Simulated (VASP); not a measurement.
Wanted: the native input for a VASP 6.6.1 run.

```
Task                   : single point
Functional             : PBE
Potentials or basis    : VASP PAW PBE potentials, release 64 (C, F)
Cutoff                 : 520 eV
k mesh                 : 6 × 3 × 1
Occupations            : gaussian, width 0.1 eV
Spin                   : no spin polarisation
Dipole correction      : yes
Further INCAR settings : ALGO = Normal; EDIFF = 1e-06; NBANDS = 44
```

The structure of C6F lies in POSCAR:

```
C6F
1.0
    4.9326910638      0.0000000000      0.0000000000
   -1.2331727660      8.7858796651      0.0000000000
    0.0000000000      0.0000000000     22.7907133841
C F
12 2
Direct
    0.0197005045      0.0788020181      0.1755100831
    0.5197005045      0.0788020181      0.1755100831
    0.2746256306      0.0985025226      0.2058124647
    0.7746256306      0.0985025226      0.2058124647
    0.2844758829      0.1379035317      0.2664172279
    0.7844758829      0.1379035317      0.2664172279
    0.0392967069      0.1571967486      0.2959398808
    0.5392967069      0.1571967486      0.2959398808
    0.0496769807      0.1987213712      0.3592739175
    0.5496769807      0.1987213712      0.3592739175
    0.3040736564      0.2163109051      0.3857147091
    0.8040736564      0.2163109051      0.3857147091
    0.3040736564      0.1161080277      0.4348575324
    0.3040736564      0.3165137826      0.4348575324
```

The input as run:

INCAR

```
SYSTEM = C6F
PREC = Accurate
ENCUT = 520
EDIFF = 1E-6
ISMEAR = 0
SIGMA = 0.1
LREAL = .False.
LASPH = .True.
NELM = 60
ALGO = Normal
ISIF = 2
LWAVE = .False.
LCHARG = .False.
LDIPOL = .True.
IDIPOL = 3
DIPOL = 0.5 0.5 0.303
GGA = PE
NBANDS = 44
```

KPOINTS

```
regular mesh
0
Gamma
  6 3 1
  0 0 0
```

Potentials or basis: VASP PAW PBE potentials, release 64 (C, F).

Command:

```sh
$ cat potpaw_PBE.64/C/POTCAR potpaw_PBE.64/F/POTCAR > POTCAR
$ mpirun -np 1 vasp_std > vasp.out
```

Results of the run:

| Property | Result |
| --- | --- |
| Largest force | 7.812 eV/Å |
| Band gap on the k mesh | zero (bands 31 and 32 overlap by 0.02 eV) |

It took 13 min on 1 thread of Intel(R) Xeon(R) 6975P-C (Granite Rapids), with other jobs on the host, peak memory 1.1 GiB.
